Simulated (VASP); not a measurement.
# Al8N7 (a cell with a defect) in VASP: notebook

Runs on Al8N7 (a cell with a defect). Level: PBE. Tasks: single point.

Everything below comes from runs of VASP 6.6.1. Logs are shortened: lines on timing, memory, paths and dates and some standing lists are left out, and cuts for length are marked.

## 1. The cell of the first run

The cell holds a defect, 15 atoms: a = 6.162 Å, b = 5.336 Å, c = 5.031 Å, α = 90.00°, β = 90.00°, γ = 90.00°.

## 2. Single point, PBE, collinear spin, zero start

Input file INCAR:

```
  ALGO = Normal
  EDIFF = 1E-6
  ENCUT = 520
  GGA = PE
  GGA_COMPAT = F
  ISIF = 2
  ISMEAR = 0
  ISPIN = 2
  LASPH = T
  LCHARG = F
  LORBIT = 11
  LREAL = F
  LWAVE = F
  MAGMOM = 0 0 0 0 0 0 0 0 0 0 0 0 0 0 0
  NBANDS = 46
  NELM = 200
  PREC = Accurate
  SIGMA = 0.05
```

Input file KPOINTS:

```
k-points
0
Gamma
  2 2 2
```

Input file POSCAR:

```
Al8N7
1.0
   -3.0810000000     -5.3364490000      0.0000000000
    4.6215000000     -2.6682240000      0.0000000000
    0.0000000000      0.0000000000      5.0310000000
Al N
8 7
Direct
    0.5000799693      0.3331124928      0.0090439276
    0.5033225959      0.6899261967      0.5081749155
    0.2492294186      0.8328325952     -0.0001387398
    0.2512855249      0.1685640381      0.5052482608
   -0.0010929155      0.3291943584      0.0023102763
   -0.0048514715      0.6614671895      0.4844661101
    0.7598998142      0.8244564162      0.0115980918
    0.7348893422      0.1534404551      0.5083466508
    0.4993512580      0.3511622257      0.3873649374
    0.5043742077      0.6667220457      0.8905273306
    0.2450948489      0.8365747548      0.3767561121
    0.2509592250      0.1669525852      0.8832925860
   -0.0089111717      0.3187817115      0.3827392169
    0.0023452484      0.6606378255      0.8640107335
    0.7489243995      0.1588817645      0.8924343073
```

Potentials or basis: VASP PAW PBE potentials, release 64 (Al, N).

Launch:

```sh
$ cat potpaw_PBE.64/Al/POTCAR potpaw_PBE.64/N/POTCAR > POTCAR
$ mpirun -np 1 vasp_std > vasp.out
```

OUTCAR:

```text
EDIFF = 1E-6
   ENCUT = 520
   GGA = PE
   ISIF = 2
   ISMEAR = 0
   ISPIN = 2
   LASPH = T
   LORBIT = 11
   LREAL = F
   NELM = 200
   PREC = Accurate

 ion  position               nearest neighbor table
   1  0.500  0.333  0.009-  10 1.88  12 1.88  15 1.89   9 1.91   8 3.05   4 3.06   8 3.06   7 3.07
                             5 3.07   3 3.08   3 3.09   5 3.09   4 3.09   7 3.15   2 3.15   2 3.16
   2  0.503  0.690  0.508-  11 1.89   9 1.91  10 1.93   8 2.86   4 2.99   3 3.03   6 3.04   7 3.04
                             7 3.07   3 3.09   6 3.14   1 3.15   1 3.16   4 3.19   8 3.20
   3  0.249  0.833  1.000-  12 1.88  10 1.89  11 1.90  14 1.90   7 3.02   2 3.03   6 3.04   5 3.07
                             4 3.07   1 3.08   1 3.09   2 3.09   5 3.10   4 3.11   7 3.15   6 3.16
   4  0.251  0.169  0.505-  11 1.89  13 1.90  12 1.90   9 1.91   8 2.98   2 2.99   1 3.06   3 3.07
                             5 3.07   6 3.07   1 3.09   5 3.09   3 3.11   6 3.13   8 3.18   2 3.19
   5  0.999  0.329  0.002-  15 1.87  12 1.88  14 1.90  13 1.92   6 3.00   7 3.03   3 3.07   4 3.07
                             7 3.07   1 3.07   1 3.09   4 3.09   3 3.10   8 3.11   6 3.15   8 3.16
   6  0.995  0.661  0.484-  11 1.88  13 1.90  14 1.91   7 2.92   5 3.00   2 3.04   3 3.04   4 3.07
                             8 3.08   4 3.13   2 3.14   7 3.14   5 3.15   8 3.15   3 3.16
   7  0.760  0.824  0.012-  14 1.88  15 1.88  10 1.89   6 2.92   3 3.02   5 3.03   2 3.04   8 3.06
                             5 3.07   2 3.07   1 3.07   8 3.08   6 3.14   3 3.15   1 3.15
   8  0.735  0.153  0.508-   9 1.89  13 1.92  15 1.93   2 2.86   4 2.98   1 3.05   7 3.06   1 3.06
                             6 3.08   7 3.08   5 3.11   6 3.15   5 3.16   4 3.18   2 3.20
   9  0.499  0.351  0.387-   8 1.89   1 1.91   4 1.91   2 1.91
  10  0.504  0.667  0.891-   1 1.88   7 1.89   3 1.89   2 1.93
  11  0.245  0.837  0.377-   6 1.88   4 1.89   2 1.89   3 1.90
  12  0.251  0.167  0.883-   5 1.88   3 1.88   1 1.88   4 1.90
  13  0.991  0.319  0.383-   4 1.90   6 1.90   5 1.92   8 1.92
  14  0.002  0.661  0.864-   7 1.88   5 1.90   3 1.90   6 1.91
  15  0.749  0.159  0.892-   5 1.87   7 1.88   1 1.89   8 1.93

  LATTYP: Found a simple orthorhombic cell.
 ALAT       =     5.0310000000
 B/A-ratio  =     1.0607132585
 C/A-ratio  =     1.2248062811

  Lattice vectors:

 A1 = (   0.0000000000,   0.0000000000,  -5.0310000000)
 A2 = (   4.6215000000,  -2.6682240000,   0.0000000000)
 A3 = (  -3.0810000000,  -5.3364490000,   0.0000000000)

Analysis of symmetry for initial positions (statically):
=====================================================================
 Subroutine PRICEL returns:
 Original cell was already a primitive cell.

 Routine SETGRP: Setting up the symmetry group for a
 simple orthorhombic supercell.

 Subroutine GETGRP returns: Found  1 space group operations
 (whereof  1 operations were pure point group operations)
 out of a pool of  8 trial point group operations.

The static configuration has the point symmetry C_1 .

Analysis of symmetry for dynamics (positions and initial velocities):
=====================================================================
 Subroutine PRICEL returns:
 Original cell was already a primitive cell.

 Routine SETGRP: Setting up the symmetry group for a
 simple orthorhombic supercell.

 Subroutine GETGRP returns: Found  1 space group operations
 (whereof  1 operations were pure point group operations)
 out of a pool of  8 trial point group operations.

The dynamic configuration has the point symmetry C_1 .

Analysis of structural, dynamic, and magnetic symmetry:
=====================================================================
 Subroutine PRICEL returns:
 Original cell was already a primitive cell.

 Routine SETGRP: Setting up the symmetry group for a
 simple orthorhombic supercell.

 Subroutine GETGRP returns: Found  1 space group operations
 (whereof  1 operations were pure point group operations)
 out of a pool of  8 trial point group operations.

The overall configuration has the point symmetry C_1 .

 Subroutine INISYM returns: Found  1 space group operations
 (whereof  1 operations are pure point group operations),
 and found     1 'primitive' translations

----------------------------------------------------------------------------------------

                                     Primitive cell

  volume of cell :     165.4354

  direct lattice vectors                    reciprocal lattice vectors
    -3.081000000 -5.336449000  0.000000000    -0.081142475 -0.140542903  0.000000000
     4.621500000 -2.668224000  0.000000000     0.162284980 -0.093695269  0.000000000
     0.000000000  0.000000000  5.031000000     0.000000000  0.000000000  0.198767641

  length of vectors
     6.162000400  5.336448404  5.031000000     0.162284962  0.187390550  0.198767641

  position of ions in fractional coordinates (direct lattice)
     0.500079969  0.333112493  0.009043928
     0.503322596  0.689926197  0.508174915
[... 77 lines left out ...]
   PREC   = accura    normal or accurate (medium, high low for compatibility)
   ISTART =      0    job   : 0-new  1-cont  2-samecut
   ICHARG =      2    charge: 1-file 2-atom 10-const
   ISPIN  =      2    spin polarized calculation?
   LNONCOLLINEAR =      F non collinear calculations
   LSORBIT =      F    spin-orbit coupling
   LASPH  =      T    aspherical Exc in radial PAW
   ENCUT  =  520.0 eV  38.22 Ry    6.18 a.u.  11.46  9.92  9.35*2*pi/ulx,y,z
   NELM   =    200;   NELMIN=  2; NELMDL= -5     # of ELM steps
   EDIFF  = 0.1E-05   stopping-criterion for ELM
   LREAL  =      F    real-space projection
   EDIFFG = 0.1E-04   stopping-criterion for IOM
   NSW    =      0    number of steps for IOM
   IBRION =     -1    ionic relax: 0-MD 1-quasi-New 2-CG
   NFREE  =      0    steps in history (QN), initial steepest desc. (CG)
   ISIF   =      2    stress and relaxation
   ISYM   =      2    0-nonsym 1-usesym 2-fastsym
   POTIM  = 0.5000    time-step for ionic-motion
   TEBEG  =    0.0;   TEEND  =   0.0 temperature during run
   PSTRESS=    0.0 pullay stress
   NELECT =      59.0000    total number of electrons
   NUPDOWN=      -1.0000    fix difference up-down
   EMIN   =  10.00;   EMAX   =-10.00  energy-range for DOS
   EFERMI =   0.00;   METHOD = LEGACY
   ISMEAR =     0;   SIGMA  =   0.05  broadening in eV -4-tet -1-fermi 0-gaus
   EFERMI_NEDOS =   21; number of points for ismear=-14 and -15
   IALGO  =     38    algorithm
   IMIX   =      4    mixing-type and parameters
     AMIX     =   0.40;   BMIX     =  1.00
     AMIX_MAG =   1.60;   BMIX_MAG =  1.00
  volume/ion in A,a.u.               =      11.03        74.43
  Fermi-wavevector in a.u.,A,eV,Ry     =   1.160957  2.193890 18.338213  1.347821
  Thomas-Fermi vector in A             =   2.297534
   LORBIT       =     11    0 simple, 1 ext, 2 COOP (PROOUT), +10 PAW based schemes
   GGA     = PE    functional components
   LHFCALC =     F    Hartree Fock is set to
   AEXX    =    0.0000 exact exchange contribution
   IVDW    =     0    specifies the selected vdW correction
   LEPSILON=     F    determine dielectric tensor
   LRPA    =     F    only Hartree local field effects (RPA)
 spin polarized calculation
 Gauss-broadening in eV      SIGMA  =   0.05
  energy-cutoff  :      520.00
  volume of cell :      165.44
 maximum number of plane-waves:      4500
 NGX is ok and might be reduce to    48

 number of electron      59.0000001 magnetization       0.0000001

 number of electron      59.0000001 magnetization      -0.0000000

 Free energy of the ion-electron system (eV)
  ---------------------------------------------------
  ext. energy  EPLUGINS =         0.00000000
  ---------------------------------------------------
  free energy    TOTEN  =      -105.08160113 eV

  energy without entropy =     -105.08156554  energy(sigma->0) =     -105.08158333

 E-fermi :   9.2277     XC(G=0): -10.7841

 val. band max:        9.1127552629   @ k =   0.5000   0.5000   0.0000
 cond. band min:       9.3427365195   @ k =   0.0000   0.5000   0.0000
 fundamental gap:      0.2299812566
 Fermi energy:         9.2277465824

 spin component 1

 k-point     1 :       0.0000    0.0000    0.0000
  band No.  band energies     occupation
      1      -9.0881      1.00000
      2      -7.3558      1.00000
      3      -7.3406      1.00000
      4      -7.1935      1.00000
      5      -6.8849      1.00000
      6      -6.6029      1.00000
[... 341 lines left out ...]
     40      14.3502      0.00000
     41      15.3959      0.00000
 Fermi energy:         9.2277465824

 spin component 2

 k-point     1 :       0.0000    0.0000    0.0000
  band No.  band energies     occupation
      1      -9.0881      1.00000
      2      -7.3558      1.00000
      3      -7.3406      1.00000
      4      -7.1935      1.00000
      5      -6.8849      1.00000
      6      -6.6029      1.00000
[... 341 lines left out ...]
     40      14.3502      0.00000
     41      15.3959      0.00000
 [bands above 41 left out]

------------------------ aborting loop because EDIFF is reached ----------------------------------------

  FORCE on cell =-STRESS in cart. coord.  units (eV):
  Direction    XX          YY          ZZ          XY          YZ          ZX
  --------------------------------------------------------------------------------------
  -------------------------------------------------------------------------------------
  Total        7.3363990      4.5364418      0.9790017      2.1082288      1.0224711      1.8955479
  in kB       71.0501781     43.9336786      9.4812519     20.4173781      9.9022360     18.3576456
  external PRESSURE =      41.4883695 kB  Pullay stress =       0.0000000 kB

 VOLUME and BASIS-vectors are now :
 -----------------------------------------------------------------------------
  energy-cutoff  :      520.00
  volume of cell :      165.44
      direct lattice vectors                 reciprocal lattice vectors
    -3.081000000 -5.336449000  0.000000000    -0.081142475 -0.140542903  0.000000000
     4.621500000 -2.668224000  0.000000000     0.162284980 -0.093695269  0.000000000
     0.000000000  0.000000000  5.031000000     0.000000000  0.000000000  0.198767641

 POSITION                                       TOTAL-FORCE (eV/Angst)
 -----------------------------------------------------------------------------------
     -0.00127     -3.55747      0.04550         0.000720      0.000986     -0.003796
      1.63776     -4.52683      2.55663        -0.000889      0.008128      0.002801
      3.08106     -3.55218      5.03030         0.001418     -0.001392     -0.000460
      0.00481     -1.79074      2.54190         0.004597      0.000455     -0.001871
     -1.55626     -6.20898      0.01162        -0.002867      0.001300     -0.000091
     -0.00908     -7.07550      2.43735        -0.006386     -0.001295      0.003404
      1.46897     -6.25500      0.05835        -0.000702     -0.002185     -0.005434
     -1.55507     -4.33111      2.55749         0.004306     -0.002983      0.003902
      0.08440     -3.60174      1.94883         0.000268      0.004076     -0.003868
      1.52728     -4.47053      4.48024        -0.001254      0.001375      0.007455
      3.11109     -3.54010      1.89546         0.003844     -0.007903     -0.004455
     -0.00163     -1.78470      4.44385        -0.001541     -0.000095      0.000378
     -1.58030     -6.13948      1.92556        -0.005244      0.000758     -0.006608
      3.04591     -1.77524      4.34684         0.001551     -0.000347      0.003955
     -1.57316     -4.42053      4.48984         0.002179     -0.000878      0.004687
 -----------------------------------------------------------------------------------
    total drift:                               -0.000068      0.000090     -0.002204

  FREE ENERGIE OF THE ION-ELECTRON SYSTEM (eV)
  ---------------------------------------------------
  free  energy   TOTEN  =      -105.0816011293 eV

  energy  without entropy=     -105.0815655391  energy(sigma->0) =     -105.08158333

 total charge

# of ion       s       p       d       tot
------------------------------------------
    1        0.370   0.445   0.000   0.815
    2        0.387   0.408   0.000   0.794
    3        0.368   0.441   0.000   0.809
    4        0.366   0.436   0.000   0.803
    5        0.369   0.444   0.000   0.813
    6        0.393   0.413   0.000   0.806
    7        0.375   0.416   0.000   0.792
    8        0.374   0.401   0.000   0.775
    9        1.232   2.611   0.000   3.843
   10        1.229   2.627   0.000   3.856
   11        1.247   2.607   0.000   3.853
   12        1.223   2.652   0.000   3.875
   13        1.231   2.609   0.000   3.840
   14        1.231   2.619   0.000   3.850
   15        1.228   2.628   0.000   3.856
--------------------------------------------------
tot         11.624  21.756   0.000  33.380

 magnetization (x)

# of ion       s       p       d       tot
------------------------------------------
    1       -0.000   0.000   0.000   0.000
    2        0.000   0.000   0.000   0.000
    3       -0.000  -0.000   0.000  -0.000
    4        0.000   0.000   0.000   0.000
    5        0.000   0.000   0.000   0.000
    6       -0.000  -0.000   0.000  -0.000
    7       -0.000  -0.000   0.000  -0.000
    8       -0.000  -0.000   0.000  -0.000
    9       -0.000   0.000   0.000   0.000
   10       -0.000  -0.000   0.000  -0.000
   11       -0.000  -0.000   0.000  -0.000
   12       -0.000   0.000   0.000   0.000
   13       -0.000   0.000   0.000   0.000
   14        0.000  -0.000   0.000  -0.000
   15        0.000   0.000   0.000   0.000
--------------------------------------------------
tot         -0.000   0.000   0.000   0.000
```

Run time: 3.1 min. Hardware: 1 thread of Intel Xeon (Emerald Rapids), shared host; peak memory 0.35 GiB.

What came out:

```
Free energy                                           : -105.0816 eV
Pressure                                              : 4.1 GPa
Largest force                                         : 0.010 eV/Å
Net moment                                            : 0.00 μB per cell
Valence electrons inside the program's atomic spheres : Al 0.81, 0.79, 0.80, 0.78 (each value once); N 3.84, 3.86, 3.85, 3.88 (each value once)
```

Forces in eV/Å, atoms in the order of the input:
```
Al   0.001  0.001 -0.004
Al  -0.001  0.008  0.003
Al   0.001 -0.001  0.000
Al   0.005  0.000 -0.002
Al  -0.003  0.001  0.000
Al  -0.006 -0.001  0.003
Al  -0.001 -0.002 -0.005
Al   0.004 -0.003  0.004
N    0.000  0.004 -0.004
N   -0.001  0.001  0.007
N    0.004 -0.008 -0.004
N   -0.002  0.000  0.000
N   -0.005  0.001 -0.007
N    0.002  0.000  0.004
N    0.002 -0.001  0.005
```

Stress tensor (GPa, compression positive):
```
7.11 2.04 1.84
2.04 4.39 0.99
1.84 0.99 0.95
```

Caveat: the k points lie up to 0.62 Å⁻¹ apart; no moment was typed at the start, so none could form.

(Part 1 of 2 ends here.)
